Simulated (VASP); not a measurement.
# HfTe2WS2 (an interface model) in VASP: single point with PBEsol+D3(BJ)

Aim: the single point of HfTe2WS2 (an interface model) with PBEsol+D3(BJ).

Everything below comes from runs of VASP 6.6.1. Logs are shortened: lines on timing, memory, paths and dates and some standing lists are left out, and cuts for length are marked.

### Step 1. The cell of the first run

The cell holds layers of an interface, 6 atoms: a = 3.510 Å, b = 3.510 Å, c = 24.720 Å, α = 90.00°, β = 90.00°, γ = 120.00°.

### Step 2. Single point, PBEsol+D3(BJ)

The input, INCAR:

```
PREC = Accurate
ENCUT = 400
EDIFF = 1E-6
ISMEAR = 0
SIGMA = 0.04
LREAL = F
LASPH = T
NELM = 120
ALGO = Normal
ISIF = 2
LWAVE = F
LCHARG = F
LDIPOL = T
IDIPOL = 3
DIPOL = 0.5 0.5 0.508
GGA = PS
IVDW = 12
NBANDS = 33
GGA_COMPAT = F
NELMDL = -8
```

The input, KPOINTS:

```
Automatic mesh
0
Gamma
  12 12 1
```

The input, POSCAR:

```
HfTe2WS2
1.0
    3.5098663133      0.0000000000      0.0000000000
   -1.7549331567      3.0396333912      0.0000000000
    0.0000000000      0.0000000000     24.7200000000
Te W S Hf
2 1 2 1
Direct
    0.6666666667      0.3333333333      0.3110270731
    0.6666666667      0.3333333333      0.4565214976
    0.3333333333      0.6666666667      0.3837599530
    0.3333333333      0.6666666667      0.5714442567
    0.6666666667      0.3333333333      0.6915867319
    0.0000000000      0.0000000000      0.6317769927
```

Potentials or basis: VASP PAW PBE potentials, release 64 (Te, W_sv, S, Hf_pv).

Started as:

```
$ cat potpaw_PBE.64/Te/POTCAR potpaw_PBE.64/W_sv/POTCAR potpaw_PBE.64/S/POTCAR potpaw_PBE.64/Hf_pv/POTCAR > POTCAR
$ mpirun -np 1 vasp_std > vasp.out
```

OUTCAR:

```text
PREC = Accurate
   ENCUT = 400
   EDIFF = 1E-6
   ISMEAR = 0
   LREAL = F
   LASPH = T
   NELM = 120
   ISIF = 2
   GGA = PS
   IVDW = 12
   NELMDL = -8
 IVDW          = 12

 ion  position               nearest neighbor table
   1  0.667  0.333  0.311-   3 2.71   3 2.71   3 2.71   2 3.60
   2  0.667  0.333  0.457-   3 2.71   3 2.71   3 2.71   1 3.60
   3  0.333  0.667  0.384-   1 2.71   1 2.71   1 2.71   2 2.71   2 2.71   2 2.71
   4  0.333  0.667  0.571-   6 2.52   6 2.52   6 2.52
   5  0.667  0.333  0.692-   6 2.51   6 2.51   6 2.51
   6  0.000  0.000  0.632-   5 2.51   5 2.51   5 2.51   4 2.52   4 2.52   4 2.52

  LATTYP: Found a hexagonal cell.
 ALAT       =     3.5098663133
 C/A-ratio  =     7.0430032923

  Lattice vectors:

 A1 = (   3.5098663133,   0.0000000000,   0.0000000000)
 A2 = (  -1.7549331567,   3.0396333912,   0.0000000000)
 A3 = (   0.0000000000,   0.0000000000,  24.7200000000)

Analysis of symmetry for initial positions (statically):
=====================================================================
 Subroutine PRICEL returns:
 Original cell was already a primitive cell.

 Routine SETGRP: Setting up the symmetry group for a
 hexagonal supercell.

 Subroutine GETGRP returns: Found  6 space group operations
 (whereof  6 operations were pure point group operations)
 out of a pool of 24 trial point group operations.

The static configuration has the point symmetry C_3v.

Analysis of symmetry for dynamics (positions and initial velocities):
=====================================================================
 Subroutine PRICEL returns:
 Original cell was already a primitive cell.

 Routine SETGRP: Setting up the symmetry group for a
 hexagonal supercell.

 Subroutine GETGRP returns: Found  6 space group operations
 (whereof  6 operations were pure point group operations)
 out of a pool of 24 trial point group operations.

The dynamic configuration has the point symmetry C_3v.

 Subroutine INISYM returns: Found  6 space group operations
 (whereof  6 operations are pure point group operations),
 and found     1 'primitive' translations

----------------------------------------------------------------------------------------

                                     Primitive cell

  volume of cell :     263.7304

  direct lattice vectors                    reciprocal lattice vectors
     3.509866313  0.000000000  0.000000000     0.284911136  0.164493521  0.000000000
    -1.754933157  3.039633391  0.000000000     0.000000000  0.328987043  0.000000000
[... 100 lines left out ...]
   EMIN   =  10.00;   EMAX   =-10.00  energy-range for DOS
   EFERMI =   0.00;   METHOD = LEGACY
   ISMEAR =     0;   SIGMA  =   0.04  broadening in eV -4-tet -1-fermi 0-gaus
   EFERMI_NEDOS =   21; number of points for ismear=-14 and -15
   IALGO  =     38    algorithm
   IMIX   =      4    mixing-type and parameters
     AMIX     =   0.40;   BMIX     =  1.00
     AMIX_MAG =   1.60;   BMIX_MAG =  1.00
  volume/ion in A,a.u.               =      43.96       296.62
  Fermi-wavevector in a.u.,A,eV,Ry     =   0.927759  1.753210 11.711034  0.860737
  Thomas-Fermi vector in A             =   2.053863
   LORBIT       =      0    0 simple, 1 ext, 2 COOP (PROOUT), +10 PAW based schemes
   GGA     = PS    functional components
   LHFCALC =     F    Hartree Fock is set to
   AEXX    =    0.0000 exact exchange contribution
   IVDW    =    12    specifies the selected vdW correction
   LEPSILON=     F    determine dielectric tensor
   LRPA    =     F    only Hartree local field effects (RPA)
 non-spin polarized calculation
 Gauss-broadening in eV      SIGMA  =   0.04
  energy-cutoff  :      400.00
  volume of cell :      263.73
 maximum number of plane-waves:      4814
 NGX is ok and might be reduce to    24
   NGX = 11   NGY = 11   NGZ = 81

 dipolmoment           0.000000      0.000000     -0.000175 electrons x Angstroem

 number of electron      47.9999997 magnetization

 dipolmoment           0.000000      0.000000      0.028333 electrons x Angstroem

 Free energy of the ion-electron system (eV)
  ---------------------------------------------------
  ext. energy  EPLUGINS =         0.00000000
  ---------------------------------------------------
  free energy    TOTEN  =       -45.06649766 eV

  energy without entropy =      -45.06588361  energy(sigma->0) =      -45.06619063

 E-fermi :   0.8448     XC(G=0):  -5.7884

 val. band max:        0.8370418834   @ k =   0.5000   0.0000   0.0000
 cond. band min:       0.8996406858   @ k =   0.4167   0.0000   0.0000
 fundamental gap:      0.0625988023
 Fermi energy:         0.8448405293

 k-point     1 :       0.0000    0.0000    0.0000
  band No.  band energies     occupation
      1     -72.9098      2.00000
      2     -37.1378      2.00000
      3     -37.0892      2.00000
      4     -37.0892      2.00000
      5     -30.4566      2.00000
      6     -30.3200      2.00000
[... 673 lines left out ...]
     32       5.4370      0.00000
     33       5.8481      0.00000

------------------------ aborting loop because EDIFF is reached ----------------------------------------

 vacuum level on the upper side and lower side of the slab       (xc-potential included)         0.064        -0.395

 Edisp (eV)   -2.13935

 E8    (eV) :    -1.4865

  FORCE on cell =-STRESS in cart. coord.  units (eV):
  Direction    XX          YY          ZZ          XY          YZ          ZX
  --------------------------------------------------------------------------------------
  -------------------------------------------------------------------------------------
  Total      -0.76703    -0.76703    -0.06537     0.00000     0.00000     0.00000
  in kB      -4.65978    -4.65978    -0.39711     0.00000     0.00000     0.00000
  external pressure =       -3.24 kB  Pullay stress =        0.00 kB

 VOLUME and BASIS-vectors are now :
 -----------------------------------------------------------------------------
  energy-cutoff  :      400.00
  volume of cell :      263.73
      direct lattice vectors                 reciprocal lattice vectors
     3.509866313  0.000000000  0.000000000     0.284911136  0.164493521  0.000000000
    -1.754933157  3.039633391  0.000000000     0.000000000  0.328987043  0.000000000
     0.000000000  0.000000000 24.720000000     0.000000000  0.000000000  0.040453074

 POSITION                                       TOTAL-FORCE (eV/Angst)
 -----------------------------------------------------------------------------------
      1.75493      1.01321      7.68859        -0.000000     -0.000000     -0.037334
      1.75493      1.01321     11.28521        -0.000000      0.000000      0.039496
     -0.00000      2.02642      9.48655         0.000000     -0.000000     -0.003907
     -0.00000      2.02642     14.12610        -0.000000     -0.000000      0.047411
      1.75493      1.01321     17.09602         0.000000     -0.000000     -0.050827
      0.00000      0.00000     15.61753        -0.000000     -0.000000      0.005162
 -----------------------------------------------------------------------------------
    total drift:                                0.000000     -0.000000     -0.000597

  FREE ENERGIE OF THE ION-ELECTRON SYSTEM (eV)
  ---------------------------------------------------
  free  energy   TOTEN  =       -47.2058466482 eV

  energy  without entropy=      -47.2052325990  energy(sigma->0) =      -47.20553962

 vacuum level on the upper side and lower side of the slab         6.030         5.561
```

OSZICAR:

```text
N       E                     dE             d eps       ncg     rms          rms(c)
DAV:   1     0.302948807549E+03    0.30295E+03   -0.20746E+04  1446   0.996E+02
DAV:   2    -0.219200904522E+02   -0.32487E+03   -0.31328E+03  1642   0.260E+02
DAV:   3    -0.464020554552E+02   -0.24482E+02   -0.24038E+02  1585   0.671E+01
[... 40 lines left out ...]
DAV:  44    -0.450665037544E+02    0.59206E-05   -0.33320E-06  1475   0.167E-02    0.104E-02
DAV:  45    -0.450665015327E+02    0.22217E-05   -0.26042E-06  1425   0.907E-03    0.929E-03
DAV:  46    -0.450664998780E+02    0.16547E-05   -0.35218E-07  1137   0.722E-03    0.104E-02
DAV:  47    -0.450664980041E+02    0.18739E-05   -0.11582E-06  1249   0.111E-02    0.588E-03
DAV:  48    -0.450664976588E+02    0.34528E-06   -0.24415E-06  1416   0.973E-03
   1 F= -.47205847E+02 E0= -.47205540E+02  d E =-.614049E-03
```

It took 7.7 min on 1 thread of Intel Xeon 8481C, shared host; peak memory 0.37 GiB.

Results:

```yaml
Free_energy: -47.2058 eV
Largest_force: 0.051 eV/Å
Band_gap_on_the_k_mesh: zero (bands 24 and 25 overlap by 0.08 eV)
Dispersion_energy_per_atom: -0.357 eV
```

Forces on the atoms (eV/Å):
```
Te   0.000  0.000 -0.037
Te   0.000  0.000  0.039
W    0.000  0.000 -0.004
S    0.000  0.000  0.047
S    0.000  0.000 -0.051
Hf   0.000  0.000  0.005
```

Levels at points of the mesh, in eV from the Fermi level:
```
           k point  band 21  band 22  band 23  band 24  band 25  band 26  band 27  band 28
(0.00, 0.00, 0.00)    -0.87    -0.78    -0.78    -0.16     1.18     1.18     1.79     3.29
(0.50, 0.00, 0.00)    -1.91    -1.63    -0.92    -0.38    -0.01     1.90     2.23     3.06
```

Caveat: the PAW data sets were made with another functional, which shifts forces and pressure a little; spin-orbit coupling is left out, which moves the levels of the heavy elements.

The gap in the log of VASP goes by the Fermi energy; the results here count the filled bands.